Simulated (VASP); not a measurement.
# Ta (a cell with a defect) in VASP: single point with PBE

Aim: the single point of Ta (a cell with a defect) with PBE.

Everything below comes from runs of VASP 6.6.1. Logs are shortened: lines on timing, memory, paths and dates and some standing lists are left out, and cuts for length are marked.

### Step 1. The cell of the first run

The cell holds a defect, 17 atoms: a = 6.638 Å, b = 6.638 Å, c = 6.638 Å, α = 90.00°, β = 90.00°, γ = 90.00°.

### Step 2. Single point, PBE

The input, INCAR:

```
ALGO = Normal ; EDIFF = 1E-6
ENCUT = 520 ; GGA = PE
ISIF = 2 ; ISMEAR = 0
LASPH = T ; LCHARG = T
LELF = T ; LREAL = Auto
LVHAR = T ; LWAVE = F
NBANDS = 108 ; NELM = 80
PREC = Accurate ; SIGMA = 0.1
```

The input, KPOINTS:

```
Automatic mesh
0
Gamma
  4 4 4
  0.5 0.5 0.5
```

The input, POSCAR:

```
Ta
1.0
    6.6381247818      0.0000000000      0.0000000000
    0.0000000000      6.6381247818      0.0000000000
    0.0000000000      0.0000000000      6.6381247818
Ta
17
Direct
   -0.0065149423     -0.0024338199      0.0000000000
    0.6021545438     -0.1036735558      0.0000000000
    0.0167215899      0.4827533536      0.0000000000
   -0.0067861032     -0.0076865081      0.4999999411
    0.2249924563      0.2738907538      0.3038213451
    0.5021738984      0.5066378097      0.0000000000
    0.5069033968     -0.0074189627      0.4999999411
    0.7437717974      0.2431930783      0.2491354192
   -0.0078513137      0.5069092719      0.4999999411
    0.2561348356      0.7557051374      0.2494251094
    0.2249924563      0.2738907538      0.6961785371
    0.5068776365      0.5059228488      0.4999999411
    0.7766378562      0.7228859290      0.2729611237
    0.7437717974      0.2431930783      0.7508646137
    0.2561348356      0.7557051374      0.7505749235
    0.7766378562      0.7228859290      0.7270387585
    0.3583121858      0.1430217164      0.0000000000
```

Potentials or basis: VASP PAW PBE potentials, release 64 (Ta_pv).

The run is started by

```bash
$ cat potpaw_PBE.64/Ta_pv/POTCAR > POTCAR
$ mpirun -np 1 vasp_std > vasp.out
```

OUTCAR:

```text
EDIFF = 1E-6
   ENCUT = 520
   GGA = PE
   ISIF = 2
   ISMEAR = 0
   LASPH = T
   LREAL = Auto
   NELM = 80
   PREC = Accurate

 ion  position               nearest neighbor table
   1  0.993  0.998  0.000-  17 2.61   2 2.68  14 2.85   8 2.85  15 2.89  10 2.89  13 2.95  16 2.95
                             5 3.13  11 3.13   3 3.22   4 3.32   4 3.32   3 3.42
   2  0.602  0.896  0.000-  17 2.30  13 2.44  16 2.44   6 2.67   1 2.68  15 2.98  10 2.98  14 2.99
                             8 2.99   7 3.44   7 3.44
   3  0.017  0.483  0.000-   5 2.81  11 2.81  13 2.89  16 2.89  14 2.92   8 2.92  15 2.92  10 2.92
                            17 3.20   1 3.22   6 3.23   9 3.33   9 3.33   6 3.42   1 3.42
   4  0.993  0.992  0.500-  13 2.75  16 2.75   5 2.75  11 2.75  10 2.88  15 2.88   8 2.88  14 2.88
                             9 3.22   7 3.23   1 3.32   1 3.32   7 3.41   9 3.42
   5  0.225  0.274  0.304-  17 2.37   9 2.55  11 2.60   4 2.75  12 2.75   3 2.81   7 2.95   1 3.13
                             6 3.14   8 3.22  10 3.23  10 3.46   8 3.47
   6  0.502  0.507  0.000-  17 2.60   2 2.67  15 2.85  10 2.85  14 2.89   8 2.89  13 2.94  16 2.94
                             5 3.14  11 3.14   3 3.23  12 3.32  12 3.32   3 3.42
   7  0.507  0.993  0.500-  10 2.83  15 2.83   8 2.83  14 2.83  13 2.95  16 2.95   5 2.95  11 2.95
                             4 3.23  12 3.23  12 3.41   4 3.41   2 3.44   2 3.44  17 3.60  17 3.60
   8  0.744  0.243  0.249-   7 2.83   1 2.85  12 2.88   4 2.88   6 2.89   3 2.92   9 2.93   2 2.99
                            17 3.12  13 3.20   5 3.22  14 3.31  14 3.33  13 3.46   5 3.47
   9  0.992  0.507  0.500-  13 2.52  16 2.52   5 2.55  11 2.55   8 2.93  14 2.93  10 2.93  15 2.93
                            12 3.22   4 3.22   3 3.33   3 3.33   4 3.42  12 3.42
  10  0.256  0.756  0.249-   7 2.83   6 2.85   4 2.88  12 2.88   1 2.89   3 2.92   9 2.93   2 2.98
                            17 3.13  13 3.19   5 3.23  15 3.31  15 3.33   5 3.46  13 3.47
  11  0.225  0.274  0.696-  17 2.37   9 2.55   5 2.60   4 2.75  12 2.75   3 2.81   7 2.95   1 3.13
                             6 3.14  14 3.22  15 3.23  15 3.46  14 3.47
  12  0.507  0.506  0.500-  13 2.75  16 2.75   5 2.75  11 2.75  10 2.88  15 2.88   8 2.88  14 2.88
                             9 3.22   7 3.23   6 3.32   6 3.32   7 3.41   9 3.42
  13  0.777  0.723  0.273-   2 2.44   9 2.52   4 2.75  12 2.75   3 2.89   6 2.94   1 2.95   7 2.95
                            16 3.01  10 3.19   8 3.20   8 3.46  10 3.47
  14  0.744  0.243  0.751-   7 2.83   1 2.85  12 2.88   4 2.88   6 2.89   3 2.92   9 2.93   2 2.99
                            17 3.12  16 3.20  11 3.22   8 3.31   8 3.33  16 3.46  11 3.47
  15  0.256  0.756  0.751-   7 2.83   6 2.85   4 2.88  12 2.88   1 2.89   3 2.92   9 2.93   2 2.98
                            17 3.13  16 3.19  11 3.23  10 3.31  10 3.33  11 3.46  16 3.47
  16  0.777  0.723  0.727-   2 2.44   9 2.52   4 2.75  12 2.75   3 2.89   6 2.94   1 2.95   7 2.95
                            13 3.01  15 3.19  14 3.20  14 3.46  15 3.47
  17  0.358  0.143  0.000-   2 2.30   5 2.37  11 2.37   6 2.60   1 2.61  14 3.12   8 3.12  15 3.13
                            10 3.13   3 3.20   7 3.60   7 3.60

  LATTYP: Found a simple cubic cell.
 ALAT       =     6.6381247818

  Lattice vectors:

 A1 = (   6.6381247818,   0.0000000000,   0.0000000000)
 A2 = (   0.0000000000,   6.6381247818,   0.0000000000)
 A3 = (   0.0000000000,   0.0000000000,   6.6381247818)

Analysis of symmetry for initial positions (statically):
[... 169 lines left out ...]
  Thomas-Fermi vector in A             =   2.532263
   LORBIT       =      0    0 simple, 1 ext, 2 COOP (PROOUT), +10 PAW based schemes
   GGA     = PE    functional components
   LHFCALC =     F    Hartree Fock is set to
   AEXX    =    0.0000 exact exchange contribution
   IVDW    =     0    specifies the selected vdW correction
   LEPSILON=     F    determine dielectric tensor
   LRPA    =     F    only Hartree local field effects (RPA)
 non-spin polarized calculation
 Gauss-broadening in eV      SIGMA  =   0.10
  energy-cutoff  :      520.00
  volume of cell :      292.51
 maximum number of plane-waves:      7914
 NGX is ok and might be reduce to    50

 number of electron     187.0000009 magnetization

 Free energy of the ion-electron system (eV)
  ---------------------------------------------------
  ext. energy  EPLUGINS =         0.00000000
  ---------------------------------------------------
  free energy    TOTEN  =      -192.72577670 eV

  energy without entropy =     -192.65048035  energy(sigma->0) =     -192.68812852

 E-fermi :   6.0553     XC(G=0): -12.8155

 val. band max:        6.0540599747   @ k =  -0.3750   0.3750   0.1250
 cond. band min:       6.0747400448   @ k =   0.1250   0.1250   0.3750
 fundamental gap:      0.0206800701
 Fermi energy:         6.0552558699

 k-point     1 :       0.1250    0.1250    0.1250
  band No.  band energies     occupation
      1     -29.4678      2.00000
      2     -29.0846      2.00000
      3     -28.8527      2.00000
      4     -28.5698      2.00000
      5     -28.5149      2.00000
      6     -28.3551      2.00000
[... 1717 lines left out ...]
    104       8.1125      0.00000
    105       8.3611      0.00000
 [bands above 105 left out]

------------------------ aborting loop because EDIFF is reached ----------------------------------------

  FORCE on cell =-STRESS in cart. coord.  units (eV):
  Direction    XX          YY          ZZ          XY          YZ          ZX
  --------------------------------------------------------------------------------------
  -------------------------------------------------------------------------------------
  Total       37.2883961     37.5681568     41.3238411     -8.9851365      0.0000000      0.0000000
  in kB      204.2434085    205.7757697    226.3471495    -49.2151741      0.0000000      0.0000000
  external PRESSURE =     212.1221092 kB  Pullay stress =       0.0000000 kB

 VOLUME and BASIS-vectors are now :
 -----------------------------------------------------------------------------
  energy-cutoff  :      520.00
  volume of cell :      292.51
      direct lattice vectors                 reciprocal lattice vectors
     6.638124782  0.000000000  0.000000000     0.150644954  0.000000000  0.000000000
     0.000000000  6.638124782  0.000000000     0.000000000  0.150644954  0.000000000
     0.000000000  0.000000000  6.638124782     0.000000000  0.000000000  0.150644954

 POSITION                                       TOTAL-FORCE (eV/Angst)
 -----------------------------------------------------------------------------------
      6.59488      6.62197      0.00000        -0.001292     -0.012179      0.000000
      3.99718      5.94993      0.00000         0.054568     -0.033960      0.000000
      0.11100      3.20458      0.00000         0.001997      0.004041      0.000000
      6.59308      6.58710      3.31906        -0.000463      0.001627      0.000000
      1.49353      1.81812      2.01680        -0.019529      0.023492      0.042199
      3.33349      3.36312      0.00000        -0.005411      0.005577      0.000000
[... 9 lines left out ...]
      5.15542      4.79861      4.82617         0.011825     -0.010753     -0.017493
      2.37852      0.94940      0.00000        -0.026088      0.008308      0.000000
 -----------------------------------------------------------------------------------
    total drift:                               -0.000562      0.002773      0.000592

  FREE ENERGIE OF THE ION-ELECTRON SYSTEM (eV)
  ---------------------------------------------------
  free  energy   TOTEN  =      -192.7257766988 eV

  energy  without entropy=     -192.6504803504  energy(sigma->0) =     -192.68812852
```

OSZICAR:

```text
N       E                     dE             d eps       ncg     rms          rms(c)
DAV:   1     0.214972756003E+04    0.21497E+04   -0.10321E+05  3456   0.183E+03
DAV:   2    -0.560898107378E+02   -0.22058E+04   -0.21575E+04  3544   0.565E+02
DAV:   3    -0.193639279770E+03   -0.13755E+03   -0.12957E+03  4324   0.115E+02
DAV:   4    -0.200461471286E+03   -0.68222E+01   -0.64289E+01  4136   0.200E+01
DAV:   5    -0.200720921511E+03   -0.25945E+00   -0.25701E+00  4336   0.343E+00    0.640E+01
DAV:   6    -0.195186974728E+03    0.55339E+01   -0.23708E+01  4496   0.220E+01    0.342E+01
DAV:   7    -0.195712599054E+03   -0.52562E+00   -0.31949E+01  4464   0.242E+01    0.124E+01
DAV:   8    -0.192762689135E+03    0.29499E+01   -0.15870E+01  4472   0.156E+01    0.206E+00
DAV:   9    -0.192738880565E+03    0.23809E-01   -0.11821E+00  4192   0.471E+00    0.177E+00
DAV:  10    -0.192728563783E+03    0.10317E-01   -0.17769E-01  4344   0.183E+00    0.791E-01
DAV:  11    -0.192727074674E+03    0.14891E-02   -0.37597E-02  4328   0.945E-01    0.388E-01
DAV:  12    -0.192725806157E+03    0.12685E-02   -0.81024E-03  4248   0.458E-01    0.136E-01
DAV:  13    -0.192725798162E+03    0.79944E-05   -0.14588E-03  4344   0.182E-01    0.822E-02
DAV:  14    -0.192725790515E+03    0.76469E-05   -0.29043E-04  4304   0.884E-02    0.347E-02
DAV:  15    -0.192725782309E+03    0.82061E-05   -0.47996E-05  4416   0.352E-02    0.124E-02
DAV:  16    -0.192725779024E+03    0.32852E-05   -0.88522E-06  3600   0.159E-02    0.647E-03
DAV:  17    -0.192725777545E+03    0.14789E-05   -0.19601E-06  2400   0.871E-03    0.226E-03
DAV:  18    -0.192725776699E+03    0.84644E-06   -0.64871E-07  2048   0.387E-03
   1 F= -.19272578E+03 E0= -.19268813E+03  d E =-.752963E-01
```

Run time: 9.8 min. Hardware: 1 thread of AMD EPYC 9R45 (Zen 5), shared host; peak memory 0.5 GiB.

What came out:

| Item | Value |
| --- | --- |
| Free energy | -192.7258 eV |
| Pressure | 21.2 GPa |
| Largest force | 0.064 eV/Å |
| Band gap on the k mesh | zero (an odd number of electrons rules out a gap without spin polarisation) |

Forces in eV/Å, atoms in the order of the input:
```
Ta  -0.001 -0.012  0.000
Ta   0.055 -0.034  0.000
Ta   0.002  0.004  0.000
Ta   0.000  0.002  0.000
Ta  -0.020  0.023  0.042
Ta  -0.005  0.006  0.000
Ta  -0.010 -0.005  0.000
Ta   0.002  0.001  0.003
Ta   0.004  0.008  0.000
Ta  -0.002 -0.002  0.001
Ta  -0.020  0.023 -0.042
Ta  -0.001  0.000  0.000
Ta   0.012 -0.011  0.017
Ta   0.002  0.001 -0.003
Ta  -0.002 -0.002 -0.001
Ta   0.012 -0.011 -0.017
Ta  -0.026  0.008  0.000
```

Caveat: spin-orbit coupling is left out, which moves the levels of the heavy elements.

The gap in the log of VASP goes by the Fermi energy; the results here count the filled bands.